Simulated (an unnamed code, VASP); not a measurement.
## Zr7B: VASP beside the unnamed code

```
CELL_PARAMETERS angstrom
3.30456 0.00168 -0.00011
-1.65081 2.86554 0.00030
-0.00074 0.00160 18.32646
ATOMIC_POSITIONS crystal
Zr 0.66653 0.33341 0.92584
Zr 0.33318 0.66579 0.07417
Zr 0.66767 0.33176 0.22348
Zr 0.33433 0.66670 0.36030
Zr 0.33253 0.66813 0.77652
Zr 0.66613 0.33450 0.63969
Zr 0.99985 0.00024 0.50001
B 0.99977 0.99947 0.99999
```

Change from the starting cell: cell x1, atoms moved at random (sigma 0.15 Å) and cell strained at random (1.5 %), then relaxed without symmetry.

Alike in both runs: functional PBE; k mesh 6 × 6 × 2; occupations gaussian, width 0.2 eV; no spin polarisation.

The unnamed code relaxed the structure, and its values are those at the end. VASP's run is a single point on that final structure, the one shown.

|  | VASP | unnamed code |
| --- | --- | --- |
| version | VASP 6.6.1 | unnamed code |
| potentials or method | VASP PAW PBE potentials, release 64 (Zr_sv, B) | scalar-relativistic, plane waves, PAW |
| plane-wave cutoff (eV) | 500 | 420 |
| valence electrons in the cell | 87 | 87 |

The unnamed code gave:

* gap on the k mesh at the Fermi level (eV): none
* pressure (GPa): 0.0
* rms of the force components (eV/Å): 0.003

Which values does VASP return?

gap on the k mesh at the Fermi level (eV): none; pressure (GPa): 0.0; rms of the force components (eV/Å): 0.002.

A gap of «none» marks a metal or a gap that the smearing closes. With one functional, cell and mesh, what is left measures potentials, basis and numerics.

The k mesh is coarse, so the values compare programs but aren't converged.

Run times:

|  | VASP | unnamed code |
| --- | --- | --- |
| wall time | not given | 177 s |
| run on | 1 core | 1 thread |
| processor | virtual AMD Turin | Intel Xeon at 2.7 GHz |
| launch command | `mpirun -np 1 vasp_std > vasp.out` | `dft run input.yaml --threads 1 --pin off --max-ram 2560MiB --backend cpu --events-out ev --progress --plain --runs-dir out` |

Each time is that of a single run on a shared host, so it is rough. The unnamed code's time covers its whole relaxation, of 6 steps. The unnamed code was a development build. These times show the scale of the cost.
